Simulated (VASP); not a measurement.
CaO:

```
Ca O
1.0
     0.00000    2.39755    2.39755
     2.39755    0.00000    2.39755
     2.39755    2.39755    0.00000
Ca O
1 1
Direct
  0.00000 0.00000 0.00000
  0.50000 0.50000 0.50000
```

Program: VASP 6.6.1. Alike in all runs: task single point; no spin polarisation; cell as given; smearing gaussian 0.01 eV.

Question: Order these runs on this cell by their pressure, lowest first.
A. level r2SCAN; potentials or basis VASP PAW PBE potentials, release 64 (Ca_sv, O); k mesh 6 × 6 × 6; cutoff (eV) 660
B. level PBE; potentials or basis VASP PAW PBE potentials, release 64 (Ca_sv, O); k mesh 8 × 8 × 8; cutoff (eV) 600
C. level LDA; potentials or basis VASP PAW LDA potentials, release 64 (Ca_sv, O); k mesh 6 × 6 × 6; cutoff (eV) 600

Answer: C (-5.6 GPa), A (0.9 GPa), B (2.9 GPa).

Caveats: the PAW data sets were made with another functional, which shifts forces and pressure a little (at least some runs); the cell stands under tension (at least some runs).

Cost: 3 timed runs behind this (inputs of 2 atoms) needed 8.5 to 38 s of wall time each, on one MPI rank of Intel Xeon (Emerald Rapids) or Intel Xeon 8481C. The hosts were shared, so the times are rough.
